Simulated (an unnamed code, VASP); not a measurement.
# NiO: VASP beside the unnamed code

Contents of INCAR:

```
PREC = Accurate
ENCUT = 700
EDIFF = 1E-6
ISMEAR = 0
SIGMA = 0.05
LREAL = F
LASPH = T
NELM = 200
ALGO = Normal
ISIF = 2
LWAVE = F
LCHARG = T
ISPIN = 2
MAGMOM = 2 -2 0 0
LORBIT = 11
LMAXMIX = 4
LDAU = T
LDAUTYPE = 2
LDAUL = 2 -1
LDAUU = 6.2 0
LDAUJ = 0 0
LDAUPRINT = 1
GGA = PE
LELF = T
LVHAR = T
NBANDS = 36
GGA_COMPAT = F
```

File KPOINTS:

```
regular mesh
0
Gamma
  5 5 3
```

POSCAR

```
NiO
1.0
    1.5090321866      0.8712401392      2.4634136995
   -1.5090321866      2.6137204175      0.0000000000
   -3.0180643732     -1.7424802783      2.4634136995
Ni O
2 2
Direct
    1.0000000000      0.0000000000      0.0000000000
    1.5000000000      0.5000000000      0.5000000000
    1.0000000000      0.0000000000      0.5000000000
    1.5000000000      0.5000000000      1.0000000000
```

Input for the unnamed code:

```yaml
crystal:
  lattice:
    - [1.5090321866, 0.8712401392, 2.4634136995]
    - [-1.5090321866, 2.6137204175, 0.0]
    - [-3.0180643732, -1.7424802783, 2.4634136995]
  atoms:
    - { symbol: Ni, position: [1.0, 0.0, 0.0], spin: 2.0 }
    - { symbol: O, position: [1.0, 0.0, 0.5] }
    - { symbol: Ni, position: [1.5, 0.5, 0.5], spin: -2.0 }
    - { symbol: O, position: [1.5, 0.5, 1.0] }
basis:
  ecutwfc: 420
  ecutrho_ratio: 4
kpoints:
  mp_grid: { grid: [5, 5, 3] }
hamiltonian:
  xc: pbe
  hubbard: { sites: [{ species: Ni, l: d, u_eff: 6.2 }] }
scf:
  occupations: { method: gaussian, width: 0.05 }
output:
  forces: true
  stress: true
  eigenvalues: true
  populations: true
  hubbard: { sites: [{ species: Ni, l: d }] }
magnetization:
  spin_polarized: true
```

Alike in both runs: task single point; functional PBE; k mesh 5 × 5 × 3; occupations gaussian, width 0.05 eV; collinear spin; Hubbard terms Ni d U = 6.2 eV.

|  | VASP | unnamed code |
| --- | --- | --- |
| version | VASP 6.6.1 | unnamed code |
| potentials or method | VASP PAW PBE potentials, release 64 (Ni_sv_GW, O) | scalar-relativistic, plane waves, PAW |
| plane-wave cutoff (eV) | 700 | 420 |
| valence electrons in the cell | 48 | 48 |

|  | VASP | unnamed code | unnamed code less VASP |
| --- | --- | --- | --- |
| gap on the k mesh at the Fermi level (eV) | 2.28 | 2.23 | -0.049 |
| least direct gap on the mesh (eV) | 3.47 | 3.15 | -0.319 |
| pressure (GPa) | -2.2 | 0.1 | +2.35 |
| net moment per atom (μB) | 0.00 | 0.00 | 0.000 |
| size of the moment on the site where the two differ most (μB) | 1.80 | 1.74 | -0.061 |

Site moments also hang on the region over which each program counts them. The programs project onto different local orbitals, so the same U acts differently, and such runs can settle in different states.

The k mesh is coarse, so the values compare programs but aren't converged.

How long it took:

- unnamed code: 5.2 s of wall time on 2 threads of an Arm Neoverse V1, started by `dft run input.yaml --threads 2 --pin off --max-ram 5120MiB --backend cpu --events-out ev --progress --plain --runs-dir out`.

Each run was timed once on a shared host, so it is rough. A time includes anything else that the run computed. The unnamed code was a development build.
